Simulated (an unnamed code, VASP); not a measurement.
# One calculation of Sr2SnO3, two programs

```
CELL_PARAMETERS angstrom
2.53417 -3.22873 0.00000
2.53417 3.22873 0.00000
0.00000 0.00000 8.31682
ATOMIC_POSITIONS crystal
Sr 0.50000 0.50000 0.65928
Sr 0.50000 0.50000 0.34072
Sn 0.00000 0.00000 0.00000
O 0.00000 0.50000 0.00000
O 0.50000 0.00000 0.00000
O 0.50000 0.50000 0.00000
```

Alike in both runs: task relaxation of cell and atoms; functional PBE; k mesh 4 × 4 × 2; occupations gaussian, width 0.1 eV; no spin polarisation.

|  | VASP | unnamed code |
| --- | --- | --- |
| version | VASP 6.6.1 | unnamed code |
| potentials or method | VASP PAW PBE potentials, release 64 (Sr_sv, Sn_d, O) | scalar-relativistic, plane waves, PAW |
| plane-wave cutoff (eV) | 600 | 420 |
| valence electrons in the cell | 52 | 52 |

The unnamed code gave:

```
gap on the k mesh at the Fermi level, each at its own relaxed structure (eV)  : none
relaxed volume (Å³/atom)                                                      : 29.67
relaxed length of the cell vector where the two differ most in proportion (Å) : 4.626
```

Task: Which values does VASP return?

Result: gap on the k mesh at the Fermi level, each at its own relaxed structure (eV): none; relaxed volume (Å³/atom): 29.10; relaxed length of the cell vector where the two differ most in proportion (Å): 4.592.

A gap of «none» marks a metal or a gap that the smearing closes.

The k mesh is coarse, so the values compare programs but aren't converged. Noted on VASP's run: the volume moved by over 15 %.

Cost of the runs:

|  | VASP | unnamed code |
| --- | --- | --- |
| wall time | not given | 33 s |
| run on | 1 core | 1 thread |
| processor | Intel Xeon 6975P-C (Granite Rapids) | Intel Xeon 6975P-C (Granite Rapids) |
| launch command | `mpirun -np 1 vasp_std > vasp.out` | `dft run input.yaml --threads 1 --pin off --max-ram 2560MiB --backend cpu --events-out ev --progress --plain --runs-dir out` |

Each run was timed once on a shared host, so it is rough. The unnamed code's time covers its whole relaxation, of 14 steps. The unnamed code was a development build. These times show the scale of the cost.
